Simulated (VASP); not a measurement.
# BN (F-43m) in VASP: a series of runs

BN is run at these levels: LDA; tasks: vibrations by perturbation theory, elastic constants.

All numbers are computed with VASP 6.6.1; they aren't measurements. Logs are shortened: lines on timing, memory, paths and dates and some standing lists are left out, and cuts for length are marked.

### Step 1. The cell of the first run

It takes space group F-43m (No. 216, cubic). The conventional cell has a = 3.604 Å, b = 3.604 Å, c = 3.604 Å, α = 90.00°, β = 90.00°, γ = 90.00°. B (site symmetry -43m) has 4 N at 1.56 Å within 2.1 Å. Within 2.1 Å of N (site symmetry -43m) lie 4 B at 1.56 Å.

### Step 2. Vibrations by perturbation theory, LDA (5.85 Å³/atom)

The input, INCAR:

```
PREC     = Accurate       # precision mode
ENCUT    = 600            # plane-wave cutoff, eV
EDIFF    = 1E-8           # SCF threshold, eV
ISMEAR   = 0              # smearing method
SIGMA    = 0.01           # smearing width, eV
LREAL    = F              # projectors in reciprocal space
LASPH    = T              # aspherical terms in the spheres
NELM     = 120            # most SCF steps
ALGO     = Normal         # electronic algorithm
ISIF     = 2              # what is computed and relaxed
LWAVE    = F              # write WAVECAR
LCHARG   = F              # write CHGCAR
GGA      = CA             # functional
IBRION   = 8              # ionic algorithm
NSW      = 1              # ionic steps
LEPSILON = T              # dielectric tensor by DFPT
GGA_COMPAT= F
```

The input, KPOINTS:

```
Automatic mesh
0
Gamma
  12 12 12
```

The input, POSCAR:

```
BN
1.0
    0.0000000000      1.8021311927      1.8021311927
    1.8021311927      0.0000000000      1.8021311927
    1.8021311927      1.8021311927      0.0000000000
B N
1 1
Direct
    0.0000000000      0.0000000000      0.0000000000
    0.2500000000      0.2500000000      0.2500000000
```

Potentials or basis: VASP PAW LDA potentials, release 64 (B, N).

Started as:

```sh
cat potpaw_LDA.64/B/POTCAR potpaw_LDA.64/N/POTCAR > POTCAR
mpirun -np 1 vasp_std > vasp.out
```

OUTCAR:

```text
PREC = Accurate
   ENCUT = 600
   EDIFF = 1E-8
   ISMEAR = 0
   LREAL = F
   LASPH = T
   NELM = 120
   ISIF = 2
   GGA = CA
   IBRION = 8
   NSW = 1
   LEPSILON = T

 ion  position               nearest neighbor table
   1  0.000  0.000  0.000-   2 1.56   2 1.56   2 1.56   2 1.56
   2  0.250  0.250  0.250-   1 1.56   1 1.56   1 1.56   1 1.56

  LATTYP: Found a face centered cubic cell.
 ALAT       =     3.6042623854

  Lattice vectors:

 A1 = (   0.0000000000,   1.8021311927,   1.8021311927)
 A2 = (   1.8021311927,   0.0000000000,   1.8021311927)
 A3 = (   1.8021311927,   1.8021311927,   0.0000000000)

Analysis of symmetry for initial positions (statically):
=====================================================================
 Subroutine PRICEL returns:
 Original cell was already a primitive cell.

 Routine SETGRP: Setting up the symmetry group for a
 face centered cubic supercell.

 Subroutine GETGRP returns: Found 24 space group operations
 (whereof 24 operations were pure point group operations)
 out of a pool of 48 trial point group operations.

The static configuration has the point symmetry T_d .

Analysis of symmetry for dynamics (positions and initial velocities):
=====================================================================
 Subroutine PRICEL returns:
 Original cell was already a primitive cell.

 Routine SETGRP: Setting up the symmetry group for a
 face centered cubic supercell.

 Subroutine GETGRP returns: Found 24 space group operations
 (whereof 24 operations were pure point group operations)
 out of a pool of 48 trial point group operations.

The dynamic configuration has the point symmetry T_d .

 Subroutine INISYM returns: Found 24 space group operations
 (whereof 24 operations are pure point group operations),
 and found     1 'primitive' translations

----------------------------------------------------------------------------------------

                                     Primitive cell

  volume of cell :      11.7055

  direct lattice vectors                    reciprocal lattice vectors
     0.000000000  1.802131193  1.802131193    -0.277449279  0.277449279  0.277449279
     1.802131193  0.000000000  1.802131193     0.277449279 -0.277449279  0.277449279
     1.802131193  1.802131193  0.000000000     0.277449279  0.277449279 -0.277449279

  length of vectors
     2.548598374  2.548598374  2.548598374     0.480556248  0.480556248  0.480556248

  position of ions in fractional coordinates (direct lattice)
     0.000000000  0.000000000  0.000000000
     0.250000000  0.250000000  0.250000000

  ion indices of the primitive-cell ions
   primitive index   ion index
                 1           1
                 2           2

----------------------------------------------------------------------------------------

 KPOINTS: Automatic mesh

Automatic generation of k-mesh.
 Grid dimensions read from file:
 generate k-points for:   12   12   12

 Generating k-lattice:

  Cartesian coordinates                     Fractional coordinates (reciprocal lattice)
    -0.023120773  0.023120773  0.023120773     0.083333333  0.000000000  0.000000000
[... 412 lines left out ...]
  ---------------------------------------------------
  ---------------------------------------------------
  free energy    TOTEN  =        -0.12292952 eV

  energy without entropy =       -0.12292952

------------------------ aborting loop because EDIFF is reached ----------------------------------------

--------------------------------------- Ionic step        2  -------------------------------------------

------------------------ aborting loop because EDIFF is reached ----------------------------------------

--------------------------------------- Ionic step        3  -------------------------------------------

------------------------ aborting loop because EDIFF is reached ----------------------------------------

 PIEZOELECTRIC TENSOR FIELD DIRECTION 3  (e Angst)
 -----------------------------------------------------------------------------
    -0.00033 -0.75047  0.00000           ( -0.00000 -0.01057  0.00000)
    -0.75047 -0.00033  0.00000           ( -0.01057 -0.00000  0.00000)
     0.00000  0.00000  0.00025           (  0.00000  0.00000 -0.00000)

 PIEZOELECTRIC TENSOR FIELD DIRECTION 3  (C/m^2)
 -----------------------------------------------------------------------------
    -0.00045 -1.02720  0.00000
    -1.02720 -0.00045  0.00000
     0.00000  0.00000  0.00034

--------------------------------------- Ionic step        4  -------------------------------------------

------------------------ aborting loop because EDIFF is reached ----------------------------------------

[... ionic steps 5 to 6 ...]

--------------------------------------- Ionic step        7  -------------------------------------------

 Free energy of the ion-electron system (eV)
  ---------------------------------------------------
  ---------------------------------------------------
  free energy    TOTEN  =        -0.22674497 eV

  energy without entropy =       -0.22674497

------------------------ aborting loop because EDIFF is reached ----------------------------------------

 INTERNAL STRAIN TENSOR  FOR ION    2  DIRECTION 1   (eV/Angst):
 -----------------------------------------------------------------------------
    -0.01805  0.00000  0.00000
     0.00000  0.01025 -1.86382
     0.00000 -1.86382  0.01025

 MACROSCOPIC STATIC DIELECTRIC TENSOR (including local field effects in DFT)
 ------------------------------------------------------
           4.581968     0.000000     0.000000
          -0.000000     4.581968     0.000000
           0.000000    -0.000000     4.581968
 ------------------------------------------------------

 PIEZOELECTRIC TENSOR (including local field effects)  for field in x, y, z        (e  Angst)
          XX          YY          ZZ          XY          YZ          ZX
  --------------------------------------------------------------------------------
  x    -0.00000     0.00000    -0.00000     0.00000    -0.75096     0.00000
  y     0.00000     0.00000     0.00000     0.00000     0.00000    -0.75096
  z    -0.00000    -0.00000     0.00000    -0.75096     0.00000     0.00000

 PIEZOELECTRIC TENSOR (including local field effects)  for field in x, y, z        (C/m^2)
          XX          YY          ZZ          XY          YZ          ZX
  --------------------------------------------------------------------------------
  x    -0.00000     0.00000    -0.00000     0.00000    -1.02787     0.00000
  y     0.00000     0.00000     0.00000     0.00000     0.00000    -1.02787
  z    -0.00000    -0.00000     0.00000    -1.02787     0.00000     0.00000

 BORN EFFECTIVE CHARGES (including local field effects) (in |e|, cummulative output)
 ---------------------------------------------------------------------------------
 ion    1
    1     1.88215     0.00000    -0.00000
    2     0.00000     1.88215     0.00000
    3    -0.00000     0.00000     1.88215
 ion    2
    1    -1.88215     0.00000     0.00000
    2    -0.00000    -1.88215    -0.00000
    3     0.00000    -0.00000    -1.88215

 INTERNAL STRAIN TENSOR FOR ION    2 for displacements in x,y,z  (eV/Angst):
          X           Y           Z          XY          YZ          ZX
  --------------------------------------------------------------------------------
  x    -0.00000     0.00000     0.00000     0.00000    -1.86382     0.00000
  y    -0.00000    -0.00000    -0.00000     0.00000     0.00000    -1.86382
  z     0.00000     0.00000    -0.00000    -1.86382     0.00000     0.00000

 SECOND DERIVATIVES (NOT SYMMETRIZED)
 ------------------------------------
               1X          1Y          1Z          2X          2Y          2Z
  1X   -24.488975    0.000000    0.000000   24.488975    0.000000    0.000000
  1Y     0.000000  -24.488975    0.000000    0.000000   24.488975    0.000000
  1Z     0.000000    0.000000  -24.488975    0.000000    0.000000   24.488975
  2X    24.488044    0.000000    0.000000  -24.488044    0.000000    0.000000
  2Y     0.000000   24.488044    0.000000    0.000000  -24.488044    0.000000
  2Z     0.000000    0.000000   24.488044    0.000000    0.000000  -24.488044

 Eigenvectors and eigenvalues of the dynamical matrix
 ----------------------------------------------------

   1 f  =   31.322099 THz   196.802551 2PiTHz 1044.792755 cm-1   129.537734 meV
             X         Y         Z           dx          dy          dz
      0.000000  0.000000  0.000000    -0.125189   -0.674008    0.307139
      0.901066  0.901066  0.901066     0.110005    0.592257   -0.269885
[... 21 lines left out ...]
   6 f/i=    0.000295 THz     0.001854 2PiTHz    0.009844 cm-1     0.001220 meV
             X         Y         Z           dx          dy          dz
      0.000000  0.000000  0.000000    -0.059754    0.347233   -0.558181
      0.901066  0.901066  0.901066    -0.068002    0.395163   -0.635228

--------------------------------------------------------------------------------------------------------

 MACROSCOPIC STATIC DIELECTRIC TENSOR IONIC CONTRIBUTION
 ------------------------------------------------------
           2.236264    -0.000000     0.000000
          -0.000000     2.236264    -0.000000
           0.000000    -0.000000     2.236264
 ------------------------------------------------------

 ELASTIC MODULI CONTR FROM IONIC RELAXATION (kBar)
 Direction    XX          YY          ZZ          XY          YZ          ZX
 --------------------------------------------------------------------------------
 XX          -0.0000      0.0000      0.0000      0.0000     -0.0000     -0.0000
 YY           0.0000     -0.0000     -0.0000      0.0000      0.0000     -0.0000
 ZZ           0.0000     -0.0000     -0.0000     -0.0000      0.0000     -0.0000
 XY           0.0000      0.0000     -0.0000    -17.5754      0.0000      0.0000
 YZ          -0.0000      0.0000      0.0000      0.0000    -17.5754      0.0000
 ZX          -0.0000     -0.0000     -0.0000      0.0000      0.0000    -17.5754
 --------------------------------------------------------------------------------

 PIEZOELECTRIC TENSOR IONIC CONTR  for field in x, y, z        (C/m^2)
          XX          YY          ZZ          XY          YZ          ZX
  --------------------------------------------------------------------------------
  x     0.00000    -0.00000    -0.00000    -0.00000     0.18655    -0.00000
  y     0.00000     0.00000     0.00000    -0.00000    -0.00000     0.18655
  z    -0.00000    -0.00000     0.00000     0.18655     0.00000    -0.00000
```

Run time: 2.3 min. Hardware: 1 thread of Intel Xeon 8481C, shared host; peak memory 0.19 GiB.

What came out:

```yaml
Electronic_dielectric_tensor_diagonal: 4.58
Born_charges_mean_of_the_diagonal: B +1.88; N -1.88 e
Highest_phonon_frequency_at_Γ_LO-TO_splitting_left_out: 1045 cm⁻¹
```

Phonon frequencies in cm⁻¹ (negative: imaginary):
```
              q point           frequencies
(0.000, 0.000, 0.000)  0 0 0 1045 1045 1045
```

Electronic dielectric tensor:
```
4.58 0.00 0.00
0.00 4.58 0.00
0.00 0.00 4.58
```

Born effective charge tensors (e):
atom 1, B
```
1.88 0.00 0.00
0.00 1.88 0.00
0.00 0.00 1.88
```
atom 2, N
```
-1.88  0.00  0.00
 0.00 -1.88  0.00
 0.00  0.00 -1.88
```

Caveat: the cell stands under pressure or tension, which shifts response properties.

(Part 1 of 3 ends here.)
